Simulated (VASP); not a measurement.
**ZrC: single point with LDA**

Crystal: ZrC.

```
Zr C
1.0
     0.00000    2.32128    2.32128
     2.32128    0.00000    2.32128
     2.32128    2.32128    0.00000
Zr C
1 1
Cartesian
  2.3213 2.3213 2.3213
  0.0000 0.0000 0.0000
```

```yaml
Program: VASP 6.6.1
Task: single point
Functional: LDA
Potentials_or_basis: VASP PAW LDA potentials, release 64 (Zr_sv, C)
Cutoff: 600 eV
k_mesh: 12 × 12 × 12
Occupations: fermi-dirac, width 0.15 eV
Spin: no spin polarisation
Dipole_correction: no
Further_INCAR_settings: ALGO = Normal; EDIFF = 1e-06; NBANDS = 15
```

| Item | Value |
| --- | --- |
| Pressure | 0.5 GPa |
| Band gap on the k mesh | zero (bands 8 and 9 overlap by 1.33 eV) |

Levels at points of the mesh, in eV from the Fermi level:
| k point | band 5 | band 6 | band 7 | band 8 | band 9 | band 10 | band 11 | band 12 |
| --- | --- | --- | --- | --- | --- | --- | --- | --- |
| (0.00, 0.00, 0.00) | -11.28 | 0.95 | 0.95 | 0.95 | 1.05 | 1.05 | 1.05 | 2.90 |
| (0.50, 0.00, 0.00) | -7.95 | -5.45 | -3.07 | -3.07 | 4.66 | 4.66 | 5.52 | 6.72 |
| (0.50, 0.50, 0.00) | -10.14 | -1.95 | -1.93 | 0.11 | 0.11 | 4.65 | 5.90 | 5.90 |

It took 41 s on 1 thread of Intel Xeon 8481C, with other jobs on the host, peak memory 0.16 GiB.
